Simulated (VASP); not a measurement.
# BN (F-43m) in VASP: further runs

Runs on BN. Level: LDA. Tasks: relaxation of cell and atoms, single point.

All numbers are computed with VASP 6.6.1; they aren't measurements. Logs are shortened: lines on timing, memory, paths and dates and some standing lists are left out, and cuts for length are marked.

### Step 1. The cell of the first run

It takes space group F-43m (No. 216, cubic). The conventional cell has a = 3.626 Å, b = 3.626 Å, c = 3.626 Å, α = 90.00°, β = 90.00°, γ = 90.00°. Within 2.1 Å of B (site symmetry -43m) lie 4 N at 1.57 Å. N (site symmetry -43m) has 4 B at 1.57 Å within 2.1 Å.

### Step 2. Relaxation of cell and atoms, LDA

INCAR reads:

```
SYSTEM = BN
ALGO = Normal
EDIFF = 1E-7
EDIFFG = -0.05
ENCUT = 600
GGA_COMPAT = .False.
IBRION = 2
ISIF = 3
ISMEAR = 0
LASPH = .True.
LCHARG = .False.
LREAL = .False.
LWAVE = .False.
NELM = 120
NELMIN = 4
NSW = 100
PREC = Accurate
SIGMA = 0.1
```

KPOINTS reads:

```
k-points
0
Gamma
  10 10 10
  0 0 0
```

POSCAR reads:

```
BN
1.0
    0.0000000000      1.8130010000      1.8130010000
    1.8130010000      0.0000000000      1.8130010000
    1.8130010000      1.8130010000      0.0000000000
B N
1 1
Direct
    0.0000000000      0.0000000000      0.0000000000
    0.2500000000      0.2500000000      0.2500000000
```

Potentials or basis: VASP PAW LDA potentials, release 64 (B, N).

Started as:

```sh
cat potpaw_LDA.64/B/POTCAR potpaw_LDA.64/N/POTCAR > POTCAR
mpirun -np 1 vasp_std > vasp.out
```

OUTCAR:

```text
SYSTEM = BN
   EDIFF = 1E-7
   EDIFFG = -0.05
   ENCUT = 600
   IBRION = 2
   ISIF = 3
   ISMEAR = 0
   LASPH = .True.
   LREAL = .False.
   NELM = 120
   NELMIN = 4
   NSW = 100
   PREC = Accurate

 ion  position               nearest neighbor table
   1  0.000  0.000  0.000-   2 1.57   2 1.57   2 1.57   2 1.57
   2  0.250  0.250  0.250-   1 1.57   1 1.57   1 1.57   1 1.57

  LATTYP: Found a face centered cubic cell.
 ALAT       =     3.6260020000

  Lattice vectors:

 A1 = (   0.0000000000,   1.8130010000,   1.8130010000)
 A2 = (   1.8130010000,   0.0000000000,   1.8130010000)
 A3 = (   1.8130010000,   1.8130010000,   0.0000000000)

Analysis of symmetry for initial positions (statically):
=====================================================================
 Subroutine PRICEL returns:
 Original cell was already a primitive cell.

 Routine SETGRP: Setting up the symmetry group for a
 face centered cubic supercell.

 Subroutine GETGRP returns: Found 24 space group operations
 (whereof 24 operations were pure point group operations)
 out of a pool of 48 trial point group operations.

The static configuration has the point symmetry T_d .

Analysis of symmetry for dynamics (positions and initial velocities):
=====================================================================
 Subroutine PRICEL returns:
 Original cell was already a primitive cell.

 Routine SETGRP: Setting up the symmetry group for a
 face centered cubic supercell.

 Subroutine GETGRP returns: Found 24 space group operations
 (whereof 24 operations were pure point group operations)
 out of a pool of 48 trial point group operations.

The dynamic configuration has the point symmetry T_d .

 Subroutine INISYM returns: Found 24 space group operations
 (whereof 24 operations are pure point group operations),
 and found     1 'primitive' translations

----------------------------------------------------------------------------------------

                                     Primitive cell

  volume of cell :      11.9186

  direct lattice vectors                    reciprocal lattice vectors
     0.000000000  1.813001000  1.813001000    -0.275785838  0.275785838  0.275785838
     1.813001000  0.000000000  1.813001000     0.275785838 -0.275785838  0.275785838
     1.813001000  1.813001000  0.000000000     0.275785838  0.275785838 -0.275785838

  length of vectors
     2.563970603  2.563970603  2.563970603     0.477675083  0.477675083  0.477675083

  position of ions in fractional coordinates (direct lattice)
     0.000000000  0.000000000  0.000000000
     0.250000000  0.250000000  0.250000000

  ion indices of the primitive-cell ions
   primitive index   ion index
                 1           1
                 2           2

----------------------------------------------------------------------------------------

 KPOINTS: k-points

Automatic generation of k-mesh.
 Grid dimensions read from file:
 generate k-points for:   10   10   10

 Generating k-lattice:

  Cartesian coordinates                     Fractional coordinates (reciprocal lattice)
    -0.027578584  0.027578584  0.027578584     0.100000000  0.000000000  0.000000000
     0.027578584 -0.027578584  0.027578584     0.000000000  0.100000000  0.000000000
     0.027578584  0.027578584 -0.027578584     0.000000000  0.000000000  0.100000000

  Length of vectors
     0.047767508  0.047767508  0.047767508

  Shift w.r.t. Gamma in fractional coordinates (k-lattice)
     0.000000000  0.000000000  0.000000000

 Subroutine IBZKPT returns following result:
 ===========================================

 Found     47 irreducible k-points:

 Following reciprocal coordinates:
            Coordinates               Weight
  0.000000  0.000000  0.000000      1.000000
  0.100000  0.000000  0.000000      8.000000
  0.200000  0.000000  0.000000      8.000000
  0.300000  0.000000  0.000000      8.000000
  0.400000  0.000000  0.000000      8.000000
  0.500000  0.000000  0.000000      4.000000
[... 16 lines left out ...]
  0.300000  0.300000  0.000000      6.000000
  0.400000  0.300000  0.000000     24.000000
 [... further k-points ...]
   k-points           NKPTS =     47   k-points in BZ     NKDIM =     47   number of bands    NBANDS=      8
   number of dos      NEDOS =    301   number of ions     NIONS =      2
   total plane-waves  NPLWV =   8000
   dimension x,y,z NGX =    20 NGY =   20 NGZ =   20
   dimension x,y,z NGXF=    40 NGYF=   40 NGZF=   40
   ions per type =               1   1
   NGX,Y,Z   is equivalent  to a cutoff of  12.97, 12.97, 12.97 a.u.
   NGXF,Y,Z  is equivalent  to a cutoff of  25.94, 25.94, 25.94 a.u.
 SYSTEM =  BN
   PREC   = accura    normal or accurate (medium, high low for compatibility)
   ISTART =      0    job   : 0-new  1-cont  2-samecut
   ICHARG =      2    charge: 1-file 2-atom 10-const
   ISPIN  =      1    spin polarized calculation?
   LNONCOLLINEAR =      F non collinear calculations
   LSORBIT =      F    spin-orbit coupling
   LASPH  =      T    aspherical Exc in radial PAW
   ENCUT  =  600.0 eV  44.10 Ry    6.64 a.u.   5.12  5.12  5.12*2*pi/ulx,y,z
   NELM   =    120;   NELMIN=  4; NELMDL= -5     # of ELM steps
   EDIFF  = 0.1E-06   stopping-criterion for ELM
   LREAL  =      F    real-space projection
   EDIFFG = -.5E-01   stopping-criterion for IOM
   NSW    =    100    number of steps for IOM
   IBRION =      2    ionic relax: 0-MD 1-quasi-New 2-CG
   NFREE  =      1    steps in history (QN), initial steepest desc. (CG)
   ISIF   =      3    stress and relaxation
   ISYM   =      2    0-nonsym 1-usesym 2-fastsym
   POTIM  = 0.5000    time-step for ionic-motion
   TEBEG  =    0.0;   TEEND  =   0.0 temperature during run
   PSTRESS=    0.0 pullay stress
   NELECT =       8.0000    total number of electrons
   NUPDOWN=      -1.0000    fix difference up-down
   EMIN   =  10.00;   EMAX   =-10.00  energy-range for DOS
   EFERMI =   0.00;   METHOD = LEGACY
   ISMEAR =     0;   SIGMA  =   0.10  broadening in eV -4-tet -1-fermi 0-gaus
   EFERMI_NEDOS =   21; number of points for ismear=-14 and -15
   IALGO  =     38    algorithm
   IMIX   =      4    mixing-type and parameters
     AMIX     =   0.40;   BMIX     =  1.00
     AMIX_MAG =   1.60;   BMIX_MAG =  1.00
  volume/ion in A,a.u.               =       5.96        40.22
  Fermi-wavevector in a.u.,A,eV,Ry     =   1.433387  2.708709 27.954506  2.054598
  Thomas-Fermi vector in A             =   2.552911
   LORBIT       =      0    0 simple, 1 ext, 2 COOP (PROOUT), +10 PAW based schemes
   GGA     = CA    functional components
   LHFCALC =     F    Hartree Fock is set to
   AEXX    =    0.0000 exact exchange contribution
   IVDW    =     0    specifies the selected vdW correction
   LEPSILON=     F    determine dielectric tensor
   LRPA    =     F    only Hartree local field effects (RPA)
 conjugate gradient relaxation of ions
 non-spin polarized calculation
 Gauss-broadening in eV      SIGMA  =   0.10
  energy-cutoff  :      600.00
  volume of cell :       11.92
 maximum number of plane-waves:       411
   NGX = 11   NGY = 11   NGZ = 11

--------------------------------------- Ionic step        1  -------------------------------------------

 number of electron       8.0000000 magnetization

 Free energy of the ion-electron system (eV)
  ---------------------------------------------------
  ext. energy  EPLUGINS =         0.00000000
  ---------------------------------------------------
  free energy    TOTEN  =       -19.39912978 eV

  energy without entropy =      -19.39912978  energy(sigma->0) =      -19.39912978

------------------------ aborting loop because EDIFF is reached ----------------------------------------

  FORCE on cell =-STRESS in cart. coord.  units (eV):
  Direction    XX          YY          ZZ          XY          YZ          ZX
  --------------------------------------------------------------------------------------
  -------------------------------------------------------------------------------------
  Total       -1.0118017     -1.0118017     -1.0118017     -0.0000000      0.0000000     -0.0000000
  in kB     -136.0134531   -136.0134531   -136.0134531     -0.0000000      0.0000000     -0.0000000
  external PRESSURE =    -136.0134531 kB  Pullay stress =       0.0000000 kB
[... 57 lines left out ...]
  energy  without entropy=      -19.3963940000  energy(sigma->0) =      -19.39639400

--------------------------------------- Ionic step        3  -------------------------------------------

 number of electron       7.9999999 magnetization

 Free energy of the ion-electron system (eV)
  ---------------------------------------------------
  ext. energy  EPLUGINS =         0.00000000
  ---------------------------------------------------
  free energy    TOTEN  =       -19.41760894 eV

  energy without entropy =      -19.41760894  energy(sigma->0) =      -19.41760894

 E-fermi :   8.1485     XC(G=0): -13.2340

 val. band max:        7.7268038404   @ k =   0.0000   0.0000   0.0000
 cond. band min:      12.1022338210   @ k =   0.5000   0.5000   0.0000
 fundamental gap:      4.3754299806
 Fermi energy:         8.1485457727

 k-point     1 :       0.0000    0.0000    0.0000
  band No.  band energies     occupation
      1     -12.6487      2.00000
      2       7.7268      2.00000
      3       7.7268      2.00000
      4       7.7268      2.00000
      5      16.5367      0.00000
      6      16.5367      0.00000
      7      16.5367      0.00000
      8      18.6058      0.00000
[... 243 lines left out ...]
 k-point    24 :       0.4000    0.3000    0.0000
  band No.  band energies     occupation
      1      -8.7505      2.00000
      2       0.9074      2.00000
      3       3.0828      2.00000
      4       3.5212      2.00000
      5      13.7937      0.00000
      6      18.4372      0.00000
      7      23.4005      0.00000
      8      23.4451      0.00000

 [... further k-points ...]

------------------------ aborting loop because EDIFF is reached ----------------------------------------

  FORCE on cell =-STRESS in cart. coord.  units (eV):
  Direction    XX          YY          ZZ          XY          YZ          ZX
  --------------------------------------------------------------------------------------
  -------------------------------------------------------------------------------------
  Total       -0.0073451     -0.0073451     -0.0073451      0.0000000      0.0000000     -0.0000000
  in kB       -1.0234864     -1.0234864     -1.0234864      0.0000000      0.0000000     -0.0000000
  external PRESSURE =      -1.0234864 kB  Pullay stress =       0.0000000 kB
[... 17 lines left out ...]
  FREE ENERGIE OF THE ION-ELECTRON SYSTEM (eV)
  ---------------------------------------------------
  free  energy   TOTEN  =       -19.4176089414 eV

  energy  without entropy=      -19.4176089414  energy(sigma->0) =      -19.41760894

 reached required accuracy - stopping structural energy minimisation
```

It took 9.4 s on 1 thread of Intel Xeon (Emerald Rapids), shared host; peak memory 0.12 GiB.

What came out:

```yaml
Free_energy: -19.4176 eV
Relaxed_volume: 5.75 Å³/atom
Relaxed_cell: a = 2.533 Å, b = 2.533 Å, c = 2.533 Å, α = 60.00°, β = 60.00°, γ = 60.00°
Space_group_after_relaxing_to_0.1_Å: F-43m (No. 216)
Energy_gained_by_relaxing: 9.2 meV/atom
Ionic_steps: 3
Pressure_after_relaxing: -0.1 GPa
Band_gap_on_the_k_mesh: 4.38 eV (least direct gap 8.81 eV)
```

Step by step:
```csv
step,energy change (eV),largest force (eV/Å),pressure (GPa),volume (Å³)
1,0.0000,0.0000,-13.60,11.92
2,0.0027,0.0000,16.35,11.07
3,-0.0185,0.0000,-0.10,11.50
```

Final structure:
```yaml
crystal:
  lattice:
    - [0.00000, 1.79143, 1.79143]
    - [1.79143, 0.00000, 1.79143]
    - [1.79143, 1.79143, 0.00000]
  atoms:
    - { symbol: B, position: [0.00000, 0.00000, 0.00000] }
    - { symbol: N, position: [0.25000, 0.25000, 0.25000] }
```

### Step 3. Single point, LDA

This run uses another cell than the first one, of 5.73 Å³/atom.

INCAR reads:

```
SYSTEM = BN
PREC = Accurate ; ENCUT = 600
EDIFF = 1E-6 ; ISMEAR = 0
SIGMA = 0.1 ; LREAL = .False.
LASPH = .True. ; NELM = 120
ALGO = Normal ; ISIF = 2
LWAVE = .False. ; LCHARG = .False.
GGA = CA ; NBANDS = 11
GGA_COMPAT = .False.
```

KPOINTS reads:

```
regular mesh
0
Gamma
  10 10 10
  0 0 0
```

POSCAR reads:

```
BN
1.0
    0.0000000000      1.7899407191      1.7899407191
    1.7899407191      0.0000000000      1.7899407191
    1.7899407191      1.7899407191      0.0000000000
B N
1 1
Direct
    0.0000000000      0.0000000000      0.0000000000
    0.2500000000      0.2500000000      0.2500000000
```

Potentials or basis: VASP PAW LDA potentials, release 64 (B, N).

Started as:

```sh
cat potpaw_LDA.64/B/POTCAR potpaw_LDA.64/N/POTCAR > POTCAR
mpirun -np 1 vasp_std > vasp.out
```

It took 5.5 s on 1 thread of Intel Xeon (Emerald Rapids), shared host; peak memory 0.11 GiB.

The run converged. Its results:

```
Free energy            : -19.4163 eV
Pressure               : 1.0 GPa
Band gap on the k mesh : 4.38 eV (least direct gap 8.82 eV)
```

Levels at points of the mesh, in eV from the valence-band top:
```
           k point  band 1  band 2  band 3  band 4  band 5  band 6  band 7  band 8
(0.00, 0.00, 0.00)  -20.40    0.00    0.00    0.00    8.82    8.82    8.82   10.92
(0.50, 0.00, 0.00)  -15.98  -10.98   -2.00   -2.00   10.60   10.73   10.73   15.31
(0.50, 0.50, 0.00)  -14.57   -9.08   -5.07   -5.07    4.38    9.31   18.15   18.15
```

[end of part 1 of 2]
